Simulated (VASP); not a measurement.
Runs of VASP 6.6.1 on Pt. The structure is that of space group Im-3m (No. 229), or close to it. The cells are those of the table. 

| task | cell | k mesh for the DOS | occupations for the DOS | gap on the mesh (eV) | pressure (GPa) |
| --- | --- | --- | --- | --- | --- |
| single point | a = 2.793 Å, angles 109.5°, 1 atom | - | - | none | -12.2 |
| single point | a = 2.684 Å, angles 109.5°, 1 atom | - | - | none | (a) |
| single point | a = 2.721 Å, angles 109.5°, 1 atom | - | - | none | 4.6 |
| single point | a = 2.757 Å, angles 109.5°, 1 atom | - | - | none | -4.8 |

Alike in all rows: level PBE; potentials or basis VASP PAW PBE potentials, release 64 (Pt); no spin polarisation; k mesh 15 × 15 × 15; cutoff (eV) 520; smearing fermi-dirac 0.05 eV.

Estimate the missing entries.

(a) 16.7.

Caveats: spin-orbit coupling is left out, which moves the levels of the heavy elements.

A k mesh can miss the band edges, and the runs leave out spin-orbit coupling on Pt.

A gap of «none» marks levels without a gap at the run's occupations.

Cost: 4 timed runs behind this (PBE single point) needed 20 to 24 s of wall time each, on one MPI rank of Intel Xeon Platinum 8375C (Ice Lake). Launch command: `mpirun -np 1 vasp_std > vasp.out`. The hosts were shared with other jobs.
